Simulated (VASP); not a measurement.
# SnS2 in VASP: relaxation of the atoms with PBE+D3(BJ)

Aim: the relaxation of the atoms of SnS2 with PBE+D3(BJ).

Everything below comes from runs of VASP 6.6.1. Logs are shortened: lines on timing, memory, paths and dates and some standing lists are left out, and cuts for length are marked.

**1. The cell of the first run**

The cell holds a slab with vacuum, 3 atoms: a = 3.921 Å, b = 3.921 Å, c = 31.913 Å, α = 90.00°, β = 90.00°, γ = 120.00°.

**2. Relaxation of the atoms, PBE+D3(BJ) (biaxial strain +0.070)**

Contents of INCAR:

```
  PREC = Accurate
  ENCUT = 450
  EDIFF = 1E-7
  ISMEAR = 0
  SIGMA = 0.02
  LREAL = False
  LASPH = True
  NELM = 120
  ALGO = Normal
  ISIF = 2
  LWAVE = False
  LCHARG = False
  LDIPOL = True
  IDIPOL = 3
  DIPOL = 0.5 0.5 0.500
  GGA = PE
  IVDW = 12
  IBRION = 2
  NSW = 60
  EDIFFG = -0.01
  GGA_COMPAT = False
  NELMIN = 4
  NELMDL = -8
```

Contents of KPOINTS:

```
regular mesh
0
Gamma
  12 12 1
```

Contents of POSCAR:

```
SnS2
1.0
    3.9212291772      0.0000000000      0.0000000000
   -1.9606145886      3.3958840815      0.0000000000
    0.0000000000      0.0000000000     31.9125768144
S Sn
2 1
Direct
    0.3333333333      0.6666666667      0.4534911230
    0.6666666667      0.3333333333      0.5465088770
    0.0000000000      0.0000000000      0.5000000000
```

Potentials or basis: VASP PAW PBE potentials, release 64 (S, Sn_d).

Run with:

```console
$ cat potpaw_PBE.64/S/POTCAR potpaw_PBE.64/Sn_d/POTCAR > POTCAR
$ mpirun -np 1 vasp_std > vasp.out
```

OUTCAR:

```text
PREC = Accurate
   ENCUT = 450
   EDIFF = 1E-7
   ISMEAR = 0
   LREAL = False
   LASPH = True
   NELM = 120
   ISIF = 2
   GGA = PE
   IVDW = 12
   IBRION = 2
   NSW = 60
   EDIFFG = -0.01
   NELMIN = 4
   NELMDL = -8
 IVDW          = 12

 ion  position               nearest neighbor table
   1  0.333  0.667  0.453-   3 2.71   3 2.71   3 2.71
   2  0.667  0.333  0.547-   3 2.71   3 2.71   3 2.71
   3  0.000  0.000  0.500-   1 2.71   2 2.71   1 2.71   2 2.71   2 2.71   1 2.71

  LATTYP: Found a hexagonal cell.
 ALAT       =     3.9212291772
 C/A-ratio  =     8.1384115471

  Lattice vectors:

 A1 = (   3.9212291772,   0.0000000000,   0.0000000000)
 A2 = (  -1.9606145886,   3.3958840815,   0.0000000000)
 A3 = (   0.0000000000,   0.0000000000,  31.9125768144)

Analysis of symmetry for initial positions (statically):
=====================================================================
 Subroutine PRICEL returns:
 Original cell was already a primitive cell.

 Routine SETGRP: Setting up the symmetry group for a
 hexagonal supercell.

 Subroutine GETGRP returns: Found 12 space group operations
 (whereof 12 operations were pure point group operations)
 out of a pool of 24 trial point group operations.

The static configuration has the point symmetry D_3d.

Analysis of symmetry for dynamics (positions and initial velocities):
=====================================================================
 Subroutine PRICEL returns:
 Original cell was already a primitive cell.

 Routine SETGRP: Setting up the symmetry group for a
 hexagonal supercell.

 Subroutine GETGRP returns: Found 12 space group operations
 (whereof 12 operations were pure point group operations)
 out of a pool of 24 trial point group operations.

The dynamic configuration has the point symmetry D_3d.

 Subroutine INISYM returns: Found 12 space group operations
 (whereof 12 operations are pure point group operations),
 and found     1 'primitive' translations

----------------------------------------------------------------------------------------

                                     Primitive cell

  volume of cell :     424.9491

  direct lattice vectors                    reciprocal lattice vectors
     3.921229177  0.000000000  0.000000000     0.255022075  0.147237063  0.000000000
    -1.960614589  3.395884082  0.000000000     0.000000000  0.294474127  0.000000000
     0.000000000  0.000000000 31.912576814     0.000000000  0.000000000  0.031335608

  length of vectors
     3.921229177  3.921229177 31.912576814     0.294474127  0.294474127  0.031335608

  position of ions in fractional coordinates (direct lattice)
     0.333333333  0.666666667  0.453491123
     0.666666667  0.333333333  0.546508877
     0.000000000  0.000000000  0.500000000

  ion indices of the primitive-cell ions
   primitive index   ion index
                 1           1
                 2           2
                 3           3

----------------------------------------------------------------------------------------

 KPOINTS: regular mesh

Automatic generation of k-mesh.
 Grid dimensions read from file:
 generate k-points for:   12   12    1

 Generating k-lattice:

  Cartesian coordinates                     Fractional coordinates (reciprocal lattice)
     0.021251840  0.012269755  0.000000000     0.083333333 -0.000000000  0.000000000
     0.000000000  0.024539511  0.000000000     0.000000000  0.083333333  0.000000000
     0.000000000  0.000000000  0.031335608     0.000000000  0.000000000  1.000000000

  Length of vectors
     0.024539511  0.024539511  0.031335608

  Shift w.r.t. Gamma in fractional coordinates (k-lattice)
     0.000000000  0.000000000  0.000000000

 Subroutine IBZKPT returns following result:
 ===========================================

 Found     19 irreducible k-points:

 Following reciprocal coordinates:
            Coordinates               Weight
  0.000000  0.000000  0.000000      1.000000
  0.083333  0.000000  0.000000      6.000000
  0.166667 -0.000000  0.000000      6.000000
  0.250000  0.000000  0.000000      6.000000
  0.333333  0.000000  0.000000      6.000000
  0.416667  0.000000  0.000000      6.000000
[... 11 lines left out ...]
  0.333333  0.250000  0.000000     12.000000
  0.333333  0.333333  0.000000      2.000000
   k-points           NKPTS =     19   k-points in BZ     NKDIM =     19   number of bands    NBANDS=     17
   number of dos      NEDOS =    301   number of ions     NIONS =      3
   total plane-waves  NPLWV = 175616
   dimension x,y,z NGX =    28 NGY =   28 NGZ =  224
   dimension x,y,z NGXF=    56 NGYF=   56 NGZF=  448
   ions per type =               2   1
   NGX,Y,Z   is equivalent  to a cutoff of  11.87, 11.87, 11.67 a.u.
   NGXF,Y,Z  is equivalent  to a cutoff of  23.74, 23.74, 23.34 a.u.
 SYSTEM =  unknown system
   PREC   = accura    normal or accurate (medium, high low for compatibility)
   ISTART =      0    job   : 0-new  1-cont  2-samecut
   ICHARG =      2    charge: 1-file 2-atom 10-const
   ISPIN  =      1    spin polarized calculation?
   LNONCOLLINEAR =      F non collinear calculations
   LSORBIT =      F    spin-orbit coupling
   LASPH  =      T    aspherical Exc in radial PAW
   ENCUT  =  450.0 eV  33.07 Ry    5.75 a.u.   6.78  6.78 55.20*2*pi/ulx,y,z
   NELM   =    120;   NELMIN=  4; NELMDL= -8     # of ELM steps
   EDIFF  = 0.1E-06   stopping-criterion for ELM
   LREAL  =      F    real-space projection
   EDIFFG = -.1E-01   stopping-criterion for IOM
   NSW    =     60    number of steps for IOM
   IBRION =      2    ionic relax: 0-MD 1-quasi-New 2-CG
   NFREE  =      1    steps in history (QN), initial steepest desc. (CG)
   ISIF   =      2    stress and relaxation
   ISYM   =      2    0-nonsym 1-usesym 2-fastsym
   POTIM  = 0.5000    time-step for ionic-motion
   TEBEG  =    0.0;   TEEND  =   0.0 temperature during run
   PSTRESS=    0.0 pullay stress
   NELECT =      26.0000    total number of electrons
   NUPDOWN=      -1.0000    fix difference up-down
   EMIN   =  10.00;   EMAX   =-10.00  energy-range for DOS
   EFERMI =   0.00;   METHOD = LEGACY
   ISMEAR =     0;   SIGMA  =   0.02  broadening in eV -4-tet -1-fermi 0-gaus
   EFERMI_NEDOS =   21; number of points for ismear=-14 and -15
   IALGO  =     38    algorithm
   IMIX   =      4    mixing-type and parameters
     AMIX     =   0.40;   BMIX     =  1.00
     AMIX_MAG =   1.60;   BMIX_MAG =  1.00
  volume/ion in A,a.u.               =     141.65       955.90
  Fermi-wavevector in a.u.,A,eV,Ry     =   0.645090  1.219043  5.661943  0.416141
  Thomas-Fermi vector in A             =   1.712632
   LORBIT       =      0    0 simple, 1 ext, 2 COOP (PROOUT), +10 PAW based schemes
   GGA     = PE    functional components
   LHFCALC =     F    Hartree Fock is set to
   AEXX    =    0.0000 exact exchange contribution
   IVDW    =    12    specifies the selected vdW correction
   LEPSILON=     F    determine dielectric tensor
   LRPA    =     F    only Hartree local field effects (RPA)
 conjugate gradient relaxation of ions
 non-spin polarized calculation
 Gauss-broadening in eV      SIGMA  =   0.02
  energy-cutoff  :      450.00
  volume of cell :      424.95
 maximum number of plane-waves:      9254
 NGX is ok and might be reduce to    28

--------------------------------------- Ionic step        1  -------------------------------------------

 number of electron      26.0000003 magnetization

 Free energy of the ion-electron system (eV)
  ---------------------------------------------------
  ext. energy  EPLUGINS =         0.00000000
  ---------------------------------------------------
  free energy    TOTEN  =       -12.96250314 eV

  energy without entropy =      -12.96250314  energy(sigma->0) =      -12.96250314

------------------------ aborting loop because EDIFF is reached ----------------------------------------

 Edisp (eV)   -0.59996

 E8    (eV) :    -0.2632

  FORCE on cell =-STRESS in cart. coord.  units (eV):
  Direction    XX          YY          ZZ          XY          YZ          ZX
  --------------------------------------------------------------------------------------
  -------------------------------------------------------------------------------------
  Total      -4.69308    -4.69308    -2.12020     0.00000     0.00000     0.00000
  in kB     -17.69423   -17.69423    -7.99373     0.00000     0.00000     0.00000
  external pressure =      -14.46 kB  Pullay stress =        0.00 kB
[... 63 lines left out ...]
  energy  without entropy=      -13.6022024035  energy(sigma->0) =      -13.60220240

--------------------------------------- Ionic step        3  -------------------------------------------

 number of electron      26.0000000 magnetization

 dipolmoment           0.000000      0.000000     -0.000000 electrons x Angstroem

------------------------ aborting loop because EDIFF is reached ----------------------------------------

 Edisp (eV)   -0.61219

 E8    (eV) :    -0.2687

  FORCE on cell =-STRESS in cart. coord.  units (eV):
  Direction    XX          YY          ZZ          XY          YZ          ZX
  --------------------------------------------------------------------------------------
  -------------------------------------------------------------------------------------
  Total      -3.77761    -3.77761     0.02614    -0.00000    -0.00000     0.00000
  in kB     -14.24265   -14.24265     0.09854    -0.00000    -0.00000     0.00000
  external pressure =       -9.46 kB  Pullay stress =        0.00 kB
[... 22 lines left out ...]
  energy  without entropy=      -13.6290147550  energy(sigma->0) =      -13.62901475

--------------------------------------- Ionic step        4  -------------------------------------------

 number of electron      26.0000000 magnetization

 dipolmoment           0.000000      0.000000      0.000000 electrons x Angstroem

 Free energy of the ion-electron system (eV)
  ---------------------------------------------------
  ext. energy  EPLUGINS =         0.00000000
  ---------------------------------------------------
  free energy    TOTEN  =       -13.01712963 eV

  energy without entropy =      -13.01712963  energy(sigma->0) =      -13.01712963

 E-fermi :  -4.9420     XC(G=0):  -1.9306

 val. band max:       -5.0873607227   @ k =   0.2500   0.1667   0.0000
 cond. band min:      -3.6271756887   @ k =   0.5000   0.0000   0.0000
 fundamental gap:      1.4601850340
 Fermi energy:        -4.9419675890

 k-point     1 :       0.0000    0.0000    0.0000
  band No.  band energies     occupation
      1     -25.8551      2.00000
      2     -25.8523      2.00000
      3     -25.8523      2.00000
      4     -25.8177      2.00000
      5     -25.8177      2.00000
      6     -17.8192      2.00000
[... 9 lines left out ...]
     16      -0.2079      0.00000
     17      -0.2079      0.00000
[... 345 lines left out ...]
      3     -25.8292      2.00000
      4     -25.8048      2.00000
      5     -25.8048      2.00000
      6     -16.0062      2.00000
[... 9 lines left out ...]
     16       1.4161      0.00000
     17       1.7176      0.00000

------------------------ aborting loop because EDIFF is reached ----------------------------------------

 vacuum level on the upper side and lower side of the slab       (xc-potential included)        -0.093        -0.093

 Edisp (eV)   -0.61192

 E8    (eV) :    -0.2685

  FORCE on cell =-STRESS in cart. coord.  units (eV):
  Direction    XX          YY          ZZ          XY          YZ          ZX
  --------------------------------------------------------------------------------------
  -------------------------------------------------------------------------------------
  Total      -3.80093    -3.80093    -0.01931    -0.00000     0.00000     0.00000
  in kB     -14.33056   -14.33056    -0.07280    -0.00000     0.00000     0.00000
  external pressure =       -9.58 kB  Pullay stress =        0.00 kB
[... 18 lines left out ...]
  FREE ENERGIE OF THE ION-ELECTRON SYSTEM (eV)
  ---------------------------------------------------
  free  energy   TOTEN  =       -13.6290496059 eV

  energy  without entropy=      -13.6290496059  energy(sigma->0) =      -13.62904961

 reached required accuracy - stopping structural energy minimisation

 vacuum level on the upper side and lower side of the slab         1.746         1.746
```

Run time: 14 min. Hardware: 1 thread of Oxide Virtual Turin-like, shared host; peak memory 0.47 GiB.

Results:

* Free energy: -13.6290 eV
* Energy gained by relaxing: 22.2 meV/atom
* Ionic steps: 4
* Band gap on the k mesh: 1.46 eV (least direct gap 1.65 eV)
* Dispersion energy per atom: -0.204 eV

Step by step:
```tsv
step	energy change (eV)	largest force (eV/Å)	pressure (GPa)
1	0.0000	0.7080	-1.45
2	-0.0397	0.4537	-1.28
3	-0.0666	0.0169	-0.95
4	-0.0666	0.0005	-0.96
```

Final structure:
```
CELL_PARAMETERS angstrom
3.92123 0.00000 0.00000
-1.96061 3.39588 0.00000
0.00000 0.00000 31.91258
ATOMIC_POSITIONS crystal
S 0.33333 0.66667 0.45640
S 0.66667 0.33333 0.54360
Sn 0.00000 0.00000 0.50000
```

Levels at points of the mesh, in eV from the valence-band top:
| k point | band 11 | band 12 | band 13 | band 14 | band 15 | band 16 |
| --- | --- | --- | --- | --- | --- | --- |
| (0.00, 0.00, 0.00) | -0.43 | -0.43 | -0.23 | 1.48 | 3.20 | 4.88 |
| (0.50, 0.00, 0.00) | -1.45 | -0.28 | -0.19 | 1.46 | 4.60 | 6.56 |

Caveat: the cell differs from its parent crystal (biaxial strain +0.070); spin-orbit coupling is left out, which moves the levels of the heavy elements.
